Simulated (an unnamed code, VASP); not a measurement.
One calculation of MnSe, two programs

Contents of INCAR:

```
  ALGO = Normal
  EDIFF = 1E-7
  ENCUT = 520
  ISIF = 2
  ISMEAR = 0
  ISPIN = 2
  LASPH = True
  LCHARG = False
  LMAXMIX = 4
  LORBIT = 11
  LREAL = False
  LWAVE = False
  MAGMOM = 5 -5 0 0
  NBANDS = 31
  NELM = 150
  PREC = Accurate
  SIGMA = 0.05
```

Contents of KPOINTS:

```
k-points
0
Gamma
  10 10 5
```

Contents of POSCAR:

```
MnSe
1.0
    0.0000000000      2.9099991734      2.9099991734
    2.9099991734      0.0000000000      2.9099991734
    5.8199983468      5.8199983468      0.0000000000
Mn Se
2 2
Direct
    0.0000000000      0.0000000000      0.0000000000
    0.0000000000      0.0000000000      0.5000000000
    0.7500000000      0.7500000000      0.3750000000
    0.7500000000      0.7500000000      0.8750000000
```

Input for the unnamed code:

```yaml
crystal:
  lattice:
    - [0.0, 2.9099991734, 2.9099991734]
    - [2.9099991734, 0.0, 2.9099991734]
    - [5.8199983468, 5.8199983468, 0.0]
  atoms:
    - { symbol: Mn, position: [0.0, 0.0, 0.0], spin: 5.0 }
    - { symbol: Se, position: [0.75, 0.75, 0.375] }
    - { symbol: Mn, position: [0.0, 0.0, 0.5], spin: -5.0 }
    - { symbol: Se, position: [0.75, 0.75, 0.875] }
basis:
  ecutwfc: 420
  ecutrho_ratio: 4
kpoints:
  mp_grid: { grid: [10, 10, 5] }
hamiltonian:
  xc: lda
scf:
  occupations: { method: gaussian, width: 0.05 }
output:
  forces: true
  stress: true
  eigenvalues: true
  populations: true
  write_density: true
  write_potential: true
  elf: true
  volumetric_format: npy
magnetization:
  spin_polarized: true
```

Alike in both runs: task single point; functional LDA; k mesh 10 × 10 × 5; occupations gaussian, width 0.05 eV; collinear spin.

|  | VASP | unnamed code |
| --- | --- | --- |
| version | VASP 6.6.1 | unnamed code |
| potentials or method | VASP PAW LDA potentials, release 64 (Mn_pv, Se), cutoff 520 eV | scalar-relativistic, plane waves, PAW |
| valence electrons in the cell | 38 | 62 |

```tsv
	VASP	unnamed code	unnamed code less VASP
gap on the k mesh at the Fermi level (eV)	0.43	0.52	+0.093
least direct gap on the mesh (eV)	0.97	1.06	+0.088
pressure (GPa)	-5.3	-5.1	+0.25
net moment per atom (μB)	0.00	0.00	0.000
size of the moment on the site where the two differ most (μB)	4.05	4.00	-0.052
```

LDA's correlation is that of Perdew and Zunger in VASP and of Perdew and Wang (1992) in the unnamed code. Site moments also hang on the region over which each program counts them. VASP's potentials hold 38 valence electrons a cell and the unnamed code's 62, so a difference there can come from the potentials and not from the codes.

Time and hardware:

- unnamed code: 9.7 s of wall time on 4 threads of an Intel Xeon Platinum 8259CL (Skylake/Cascade Lake), started by `dft run input.yaml --threads 4 --pin off --max-ram 9216MiB --backend cpu --events-out ev --progress --plain --runs-dir out`.

Each time is that of a single run on a shared host, so it is rough. A run may also have computed things that aren't shown. The unnamed code was a development build. These times show the scale of the cost.
